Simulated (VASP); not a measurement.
# GaAs: single point with PBE

The system is GaAs.

```
Ga As
1.0
     0.00000    2.87509    2.87509
     2.87509    0.00000    2.87509
     2.87509    2.87509    0.00000
Ga As
1 1
Cartesian
  0.0000 0.0000 0.0000
  1.4375 1.4375 1.4375
```

```yaml
Program: VASP 6.6.1
Task: single point
Functional: PBE
Potentials_or_basis: VASP PAW PBE potentials, release 64 (Ga_d, As)
Cutoff: 500 eV
k_mesh: 7 × 7 × 7
Occupations: fermi-dirac, width 0.1 eV
Spin: non-collinear spin, zero start, spin-orbit coupling
Starting_moments: "[[0, 0, 0], [0, 0, 0]] μB"
```

```json
{
  "Pressure": "0.0 GPa",
  "Net moment": "0.00 μB per cell",
  "Valence electrons inside the program's atomic spheres": "Ga 11.62; As 2.81"
}
```

Moments on the atoms (μB; x, y, z):
```
Ga  0.00 0.00 0.00
As  0.00 0.00 0.00
```

It took 95 s on 1 thread of Intel Xeon 8481C, on a shared host, peak memory 0.3 GiB.
